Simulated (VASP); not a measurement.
**La2O3: relaxation of cell and atoms with PBEsol**

La2O3:

```
La O
1.0
     6.26678    0.00000    0.00000
    -3.13339    5.42719    0.00000
     0.00000    0.00000    3.29977
La O
2 3
Direct
  0.33333 0.66667 0.50000
  0.66667 0.33333 0.50000
  0.49199 0.49199 0.00000
  0.00000 0.50801 0.00000
  0.50801 0.00000 0.00000
```

| Quantity | Value |
| --- | --- |
| Program | VASP 6.6.1 |
| Task | relaxation of cell and atoms |
| Functional | PBEsol |
| Potentials or basis | VASP PAW PBE potentials, release 64 (La, O) |
| Cutoff | 600 eV |
| k mesh | 3 × 3 × 6 |
| Occupations | gaussian, width 0.01 eV |
| Spin | no spin polarisation |
| Dipole correction | no |
| Further INCAR settings | ALGO = Normal; EDIFF = 1e-06; IBRION = 2; EDIFFG = -0.02; NSW = 80; ISIF = 3 |

| Item | Value |
| --- | --- |
| Relaxed volume | 22.34 Å³/atom |
| Relaxed cell | a = 6.300 Å, b = 6.300 Å, c = 3.249 Å, α = 90.00°, β = 90.00°, γ = 120.00° |
| Space group after relaxing (to 0.1 Å) | P6/mmm (No. 191) |
| Energy gained by relaxing | 5.0 meV/atom |
| Ionic steps | 16 |
| Pressure after relaxing | 0.0 GPa |
| Band gap on the k mesh | 1.38 eV (least direct gap 1.93 eV) |

Stress tensor (GPa, compression positive):
```
-0.10  0.00  0.00
 0.00 -0.10  0.00
 0.00  0.00  0.06
```

The path:
```csv
step,energy change (eV),largest force (eV/Å),pressure (GPa),volume (Å³)
1,0.0000,0.0617,-1.28,112.23
2,-0.0012,0.0471,2.35,109.32
3,-0.0182,0.0543,0.50,110.75
4,-0.0210,0.0555,-0.01,111.56
5,-0.0210,0.0555,-0.06,111.63
6,-0.0214,0.0523,0.00,111.60
7,-0.0224,0.0423,0.16,111.48
8,-0.0229,0.0228,0.45,111.25
9,-0.0229,0.0214,0.46,111.27
10,-0.0232,0.0200,0.41,111.30
11,-0.0236,0.0151,0.35,111.36
12,-0.0242,0.0052,0.23,111.50
13,-0.0243,0.0153,-0.04,111.76
14,-0.0244,0.0056,0.08,111.64
15,-0.0246,0.0043,0.05,111.66
16,-0.0248,0.0009,-0.04,111.69
```

Final structure:
```
La O
1.0
     6.30046    0.00000    0.00000
    -3.15023    5.45636    0.00000
     0.00000    0.00000    3.24898
La O
2 3
Direct
  0.33333 0.66667 0.50000
  0.66667 0.33333 0.50000
  0.50007 0.50007 0.00000
  0.00000 0.49993 0.00000
  0.49993 0.00000 0.00000
```

Levels at points of the mesh, in eV from the valence-band top:
| k point | band 17 | band 18 | band 19 | band 20 | band 21 | band 22 | band 23 | band 24 |
| --- | --- | --- | --- | --- | --- | --- | --- | --- |
| (0.00, 0.00, 0.00) | -1.09 | -1.09 | -0.85 | -0.55 | 1.38 | 3.44 | 3.97 | 3.97 |
| (0.00, 0.00, 0.50) | -1.33 | -1.33 | -0.44 | 0.00 | 4.36 | 4.39 | 4.42 | 4.42 |

Wall time 4 min on 1 thread of Intel(R) Xeon(R) 6975P-C (Granite Rapids), with other jobs on the host, peak memory 0.28 GiB.

Caveat: the PAW data sets were made with another functional, which shifts forces and pressure a little; spin-orbit coupling is left out, which moves the levels of the heavy elements. A k mesh can miss the band edges.
